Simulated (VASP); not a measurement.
# WSe2 (P-1) in VASP: single point with PBEsol

Aim: the single point of WSe2 with PBEsol.

All numbers are computed with VASP 6.6.1; they aren't measurements. Logs are shortened: lines on timing, memory, paths and dates and some standing lists are left out, and cuts for length are marked.

## Step 1: The cell of the first run

The typed cell holds 6 atoms: a = 3.271 Å, b = 3.271 Å, c = 13.225 Å, α = 89.29°, β = 88.58°, γ = 60.00°.

## Step 2: Single point, PBEsol (the part above a cut slid along it)

INCAR

```
SYSTEM = WSe2
PREC = Accurate ; ENCUT = 520
EDIFF = 1E-6 ; ISMEAR = 0
SIGMA = 0.05 ; LREAL = .False.
LASPH = .True. ; NELM = 80
ALGO = Normal ; ISIF = 2
LWAVE = .False. ; LCHARG = .False.
GGA = PS ; NBANDS = 35
```

KPOINTS

```
regular mesh
0
Gamma
  9 9 2
  0 0 0
```

POSCAR

```
WSe2
1.0
   -3.2711504052      0.0000000000      0.0000000000
   -1.6355752026     -2.8328993505      0.0000000000
   -0.3271150405      0.0000000000     13.2206689562
W Se
2 4
Direct
    0.2583333333      0.3333333333      0.7500000000
    0.6416666667      0.6666666667      0.2500000000
    0.3209947152      0.3333333333      0.1233861811
    0.6043280486      0.6666666667      0.6233861811
    0.2956719514      0.3333333333      0.3766138189
    0.5790052848      0.6666666667      0.8766138189
```

Potentials or basis: VASP PAW PBE potentials, release 64 (W_sv, Se).

Launch:

```console
> cat potpaw_PBE.64/W_sv/POTCAR potpaw_PBE.64/Se/POTCAR > POTCAR
> mpirun -np 1 vasp_std > vasp.out
```

OUTCAR:

```text
SYSTEM = WSe2
   PREC = Accurate
   ENCUT = 520
   EDIFF = 1E-6
   ISMEAR = 0
   LREAL = .False.
   LASPH = .True.
   NELM = 80
   ISIF = 2
   GGA = PS

 ion  position               nearest neighbor table
   1  0.258  0.333  0.750-   4 2.52   6 2.52   4 2.52   6 2.52   6 2.52   4 2.52
   2  0.642  0.667  0.250-   5 2.52   3 2.52   5 2.52   3 2.52   3 2.52   5 2.52
   3  0.321  0.333  0.123-   2 2.52   2 2.52   2 2.52
   4  0.604  0.667  0.623-   1 2.52   1 2.52   1 2.52
   5  0.296  0.333  0.377-   2 2.52   2 2.52   2 2.52
   6  0.579  0.667  0.877-   1 2.52   1 2.52   1 2.52

  LATTYP: Found a base centered monoclinic cell.
 ALAT       =     3.2711504052
 B/A-ratio  =     1.7320508076
 C/A-ratio  =     4.0428331178
 COS(beta)  =    -0.0247351293

  Lattice vectors:

 A1 = (   1.6355752026,  -2.8328993505,   0.0000000000)
 A2 = (   1.6355752026,   2.8328993505,   0.0000000000)
 A3 = (  -0.3271150405,   0.0000000000,  13.2206689562)

Analysis of symmetry for initial positions (statically):
=====================================================================
 Subroutine PRICEL returns:
 Original cell was already a primitive cell.

 Routine SETGRP: Setting up the symmetry group for a
 base centered monoclinic supercell.

 Subroutine GETGRP returns: Found  2 space group operations
 (whereof  1 operations were pure point group operations)
 out of a pool of  4 trial point group operations.

The static configuration has the point symmetry C_1 .
 The point group associated with its full space group is S_2 .

Analysis of symmetry for dynamics (positions and initial velocities):
=====================================================================
 Subroutine PRICEL returns:
 Original cell was already a primitive cell.

 Routine SETGRP: Setting up the symmetry group for a
 base centered monoclinic supercell.

 Subroutine GETGRP returns: Found  2 space group operations
 (whereof  1 operations were pure point group operations)
 out of a pool of  4 trial point group operations.

The dynamic configuration has the point symmetry C_1 .
 The point group associated with its full space group is S_2 .

 Subroutine INISYM returns: Found  2 space group operations
 (whereof  1 operations are pure point group operations),
 and found     1 'primitive' translations

----------------------------------------------------------------------------------------

                                     Primitive cell

  volume of cell :     122.5138

  direct lattice vectors                    reciprocal lattice vectors
    -3.271150405  0.000000000  0.000000000    -0.305702849  0.176497622 -0.007563914
    -1.635575203 -2.832899350  0.000000000     0.000000000 -0.352995245  0.000000000
    -0.327115041  0.000000000 13.220668956     0.000000000  0.000000000  0.075639138

  length of vectors
     3.271150405  3.271150405 13.224715192     0.353076275  0.352995245  0.075639138

  position of ions in fractional coordinates (direct lattice)
     0.258333333  0.333333333  0.750000000
     0.641666667  0.666666667  0.250000000
     0.320994715  0.333333333  0.123386181
     0.604328049  0.666666667  0.623386181
     0.295671951  0.333333333  0.376613819
     0.579005285  0.666666667  0.876613819

  ion indices of the primitive-cell ions
   primitive index   ion index
                 1           1
                 2           2
                 3           3
                 4           4
                 5           5
                 6           6

----------------------------------------------------------------------------------------

 KPOINTS: regular mesh

Automatic generation of k-mesh.
 Grid dimensions read from file:
 generate k-points for:    9    9    2

 Generating k-lattice:

  Cartesian coordinates                     Fractional coordinates (reciprocal lattice)
    -0.033966983  0.019610847 -0.000840435     0.111111111 -0.000000000 -0.000000000
     0.000000000 -0.039221694  0.000000000     0.000000000  0.111111111  0.000000000
     0.000000000  0.000000000  0.037819569     0.000000000  0.000000000  0.500000000

  Length of vectors
     0.039230697  0.039221694  0.037819569

  Shift w.r.t. Gamma in fractional coordinates (k-lattice)
     0.000000000  0.000000000  0.000000000

 Subroutine IBZKPT returns following result:
 ===========================================

 Found     82 irreducible k-points:

 Following reciprocal coordinates:
            Coordinates               Weight
  0.000000  0.000000  0.000000      1.000000
  0.111111 -0.000000  0.000000      2.000000
 -0.111111 -0.111111  0.000000      2.000000
  0.222222 -0.000000  0.000000      2.000000
 -0.222222 -0.222222  0.000000      2.000000
  0.333333 -0.000000 -0.000000      2.000000
[... 16 lines left out ...]
  0.111111  0.222222  0.000000      2.000000
  0.000000  0.222222  0.000000      2.000000
 [... further k-points ...]
   k-points           NKPTS =     82   k-points in BZ     NKDIM =     82   number of bands    NBANDS=     35
   number of dos      NEDOS =    301   number of ions     NIONS =      6
   total plane-waves  NPLWV =  56448
   dimension x,y,z NGX =    24 NGY =   24 NGZ =   98
   dimension x,y,z NGXF=    48 NGYF=   48 NGZF=  196
   ions per type =               2   4
   NGX,Y,Z   is equivalent  to a cutoff of  12.20, 12.20, 12.32 a.u.
   NGXF,Y,Z  is equivalent  to a cutoff of  24.39, 24.39, 24.64 a.u.
 SYSTEM =  WSe2
   PREC   = accura    normal or accurate (medium, high low for compatibility)
   ISTART =      0    job   : 0-new  1-cont  2-samecut
   ICHARG =      2    charge: 1-file 2-atom 10-const
   ISPIN  =      1    spin polarized calculation?
   LNONCOLLINEAR =      F non collinear calculations
   LSORBIT =      F    spin-orbit coupling
   LASPH  =      T    aspherical Exc in radial PAW
   ENCUT  =  520.0 eV  38.22 Ry    6.18 a.u.   6.08  6.08 24.59*2*pi/ulx,y,z
   NELM   =     80;   NELMIN=  2; NELMDL= -5     # of ELM steps
   EDIFF  = 0.1E-05   stopping-criterion for ELM
   LREAL  =      F    real-space projection
   EDIFFG = 0.1E-04   stopping-criterion for IOM
   NSW    =      0    number of steps for IOM
   IBRION =     -1    ionic relax: 0-MD 1-quasi-New 2-CG
   NFREE  =      0    steps in history (QN), initial steepest desc. (CG)
   ISIF   =      2    stress and relaxation
   ISYM   =      2    0-nonsym 1-usesym 2-fastsym
   POTIM  = 0.5000    time-step for ionic-motion
   TEBEG  =    0.0;   TEEND  =   0.0 temperature during run
   PSTRESS=    0.0 pullay stress
   NELECT =      52.0000    total number of electrons
   NUPDOWN=      -1.0000    fix difference up-down
   EMIN   =  10.00;   EMAX   =-10.00  energy-range for DOS
   EFERMI =   0.00;   METHOD = LEGACY
   ISMEAR =     0;   SIGMA  =   0.05  broadening in eV -4-tet -1-fermi 0-gaus
   EFERMI_NEDOS =   21; number of points for ismear=-14 and -15
   IALGO  =     38    algorithm
   IMIX   =      4    mixing-type and parameters
     AMIX     =   0.40;   BMIX     =  1.00
     AMIX_MAG =   1.60;   BMIX_MAG =  1.00
  volume/ion in A,a.u.               =      20.42       137.79
  Fermi-wavevector in a.u.,A,eV,Ry     =   1.230309  2.324947 20.594602  1.513661
  Thomas-Fermi vector in A             =   2.365163
   LORBIT       =      0    0 simple, 1 ext, 2 COOP (PROOUT), +10 PAW based schemes
   GGA     = PS    functional components
   LHFCALC =     F    Hartree Fock is set to
   AEXX    =    0.0000 exact exchange contribution
   IVDW    =     0    specifies the selected vdW correction
   LEPSILON=     F    determine dielectric tensor
   LRPA    =     F    only Hartree local field effects (RPA)
 non-spin polarized calculation
 Gauss-broadening in eV      SIGMA  =   0.05
  energy-cutoff  :      520.00
  volume of cell :      122.51
 maximum number of plane-waves:      3332
   NGX = 13   NGY = 13   NGZ = 49

 number of electron      51.9999997 magnetization

 Free energy of the ion-electron system (eV)
  ---------------------------------------------------
  ext. energy  EPLUGINS =         0.00000000
  ---------------------------------------------------
  free energy    TOTEN  =       -46.54417987 eV

  energy without entropy =      -46.54417987  energy(sigma->0) =      -46.54417987

 E-fermi :   6.2155     XC(G=0): -10.8335

 val. band max:        5.9560287834   @ k =   0.0000   0.0000   0.0000
 cond. band min:       7.0828348044   @ k =  -0.2222   0.1111   0.0000
 fundamental gap:      1.1268060211
 Fermi energy:         6.2154546279

 k-point     1 :       0.0000    0.0000    0.0000
  band No.  band energies     occupation
      1     -68.2191      2.00000
      2     -68.2191      2.00000
      3     -32.4847      2.00000
      4     -32.4847      2.00000
      5     -32.3347      2.00000
      6     -32.3347      2.00000
[... 27 lines left out ...]
     34       9.0552      0.00000
     35      10.5193      0.00000

 k-point     2 :       0.1111   -0.0000    0.0000
  band No.  band energies     occupation
      1     -68.2178      2.00000
      2     -68.2178      2.00000
      3     -32.4790      2.00000
      4     -32.4790      2.00000
      5     -32.3643      2.00000
      6     -32.3643      2.00000
[... 27 lines left out ...]
     34       9.1420      0.00000
     35      11.4852      0.00000

 k-point     3 :      -0.1111   -0.1111    0.0000
  band No.  band energies     occupation
      1     -68.2178      2.00000
      2     -68.2178      2.00000
      3     -32.4790      2.00000
      4     -32.4790      2.00000
      5     -32.3644      2.00000
      6     -32.3644      2.00000
[... 27 lines left out ...]
     34       9.1290      0.00000
     35      11.4945      0.00000
[... 723 lines left out ...]
 k-point    23 :       0.1111    0.2222    0.0000
  band No.  band energies     occupation
      1     -68.2155      2.00000
      2     -68.2154      2.00000
      3     -32.4690      2.00000
      4     -32.4690      2.00000
      5     -32.4138      2.00000
      6     -32.4138      2.00000
[... 27 lines left out ...]
     34       9.7165      0.00000
     35      12.4644      0.00000

 k-point    24 :       0.0000    0.2222    0.0000
  band No.  band energies     occupation
      1     -68.2144      2.00000
      2     -68.2144      2.00000
      3     -32.4646      2.00000
      4     -32.4646      2.00000
      5     -32.4387      2.00000
      6     -32.4387      2.00000
[... 27 lines left out ...]
     34       9.7567      0.00000
     35      12.3117      0.00000

 [... further k-points ...]

------------------------ aborting loop because EDIFF is reached ----------------------------------------

  FORCE on cell =-STRESS in cart. coord.  units (eV):
  Direction    XX          YY          ZZ          XY          YZ          ZX
  --------------------------------------------------------------------------------------
  -------------------------------------------------------------------------------------
  Total        0.2939193      0.3082288      0.4923669      0.0171316      0.0335801      0.1564295
  in kB        3.8437360      4.0308694      6.4389391      0.2240385      0.4391444      2.0457109
  external PRESSURE =       4.7711815 kB  Pullay stress =       0.0000000 kB

 VOLUME and BASIS-vectors are now :
 -----------------------------------------------------------------------------
  energy-cutoff  :      520.00
  volume of cell :      122.51
      direct lattice vectors                 reciprocal lattice vectors
    -3.271150405  0.000000000  0.000000000    -0.305702849  0.176497622 -0.007563914
    -1.635575203 -2.832899350  0.000000000     0.000000000 -0.352995245  0.000000000
    -0.327115041  0.000000000 13.220668956     0.000000000  0.000000000  0.075639138

 POSITION                                       TOTAL-FORCE (eV/Angst)
 -----------------------------------------------------------------------------------
     -1.63558     -0.94430      9.91550        -0.016537     -0.002277     -0.001386
     -3.27115     -1.88860      3.30517         0.016537      0.002277      0.001386
     -1.63558     -0.94430      1.63125         0.022208      0.005532     -0.050801
     -3.27115     -1.88860      8.24158         0.002197     -0.000018     -0.066366
     -1.63558     -0.94430      4.97909        -0.002197      0.000018      0.066366
     -3.27115     -1.88860     11.58942        -0.022208     -0.005532      0.050801
 -----------------------------------------------------------------------------------
    total drift:                                0.000008     -0.000000     -0.000000

  FREE ENERGIE OF THE ION-ELECTRON SYSTEM (eV)
  ---------------------------------------------------
  free  energy   TOTEN  =       -46.5441798660 eV

  energy  without entropy=      -46.5441798660  energy(sigma->0) =      -46.54417987
```

Wall time 7.6 min (1 thread of Intel Xeon 8259CL, shared host); peak memory 0.42 GiB.

Results:

| Quantity | Value |
| --- | --- |
| Free energy | -46.5442 eV |
| Pressure | 0.5 GPa |
| Largest force | 0.066 eV/Å |
| Band gap on the k mesh | 1.13 eV (least direct gap 1.59 eV) |

Forces in eV/Å, atoms in the order of the input:
```
W   -0.017 -0.002 -0.001
W    0.017  0.002  0.001
Se   0.022  0.006 -0.051
Se   0.002  0.000 -0.066
Se  -0.002  0.000  0.066
Se  -0.022 -0.006  0.051
```

Levels at points of the mesh, in eV from the valence-band top:
| k point | band 23 | band 24 | band 25 | band 26 | band 27 | band 28 | band 29 | band 30 |
| --- | --- | --- | --- | --- | --- | --- | --- | --- |
| (0.00, 0.00, 0.00) | -1.39 | -1.19 | -1.10 | 0.00 | 2.78 | 2.81 | 2.81 | 2.85 |
| (0.00, 0.00, 0.50) | -1.41 | -1.41 | -0.24 | -0.24 | 2.78 | 2.79 | 2.81 | 2.83 |

Caveat: the cell differs from its parent crystal (the part above a cut slid along it); the PAW data sets were made with another functional, which shifts forces and pressure a little; spin-orbit coupling is left out, which moves the levels of the heavy elements. A k mesh can miss the band edges.
